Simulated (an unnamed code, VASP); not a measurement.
BaO: VASP beside the unnamed code

```
Ba O
1.0
     0.00000    2.74505    2.74505
     2.74505    0.00000    2.74505
     2.74505    2.74505    0.00000
Ba O
1 1
Direct
  0.00000 0.00000 0.00000
  0.50000 0.50000 0.50000
```

Alike in both runs: task single point; functional PBEsol; k mesh 6 × 6 × 6; occupations gaussian, width 0.02 eV; no spin polarisation.

|  | VASP | unnamed code |
| --- | --- | --- |
| version | VASP 6.6.1 | unnamed code |
| potentials or method | VASP PAW PBE potentials, release 64 (Ba_sv, O_h) | scalar-relativistic, plane waves, PAW |
| plane-wave cutoff (eV) | 1340 | 420 |
| valence electrons in the cell | 16 | 16 |

|  | VASP | unnamed code | unnamed code less VASP |
| --- | --- | --- | --- |
| gap on the k mesh at the Fermi level (eV) | 1.77 | 1.84 | +0.069 |
| least direct gap on the mesh (eV) | 1.77 | 1.84 | +0.069 |
| pressure (GPa) | 1.9 | 0.0 | -1.86 |

VASP's potentials were made for PBE, not for PBEsol, and the unnamed code warns of the same on its side.

Spin-orbit coupling is off throughout.

Run times:

- unnamed code: 1.4 s of wall time on 4 threads of an Intel Xeon at 2.6 GHz (Ice Lake), started by `dft run input.yaml --threads 4 --pin off --max-ram 6144MiB --backend cpu --events-out ev --progress --plain --runs-dir out`.

Each run was timed once on a shared host, so it is rough. A time includes anything else that the run computed. The unnamed code was a development build. These times show the scale of the cost.
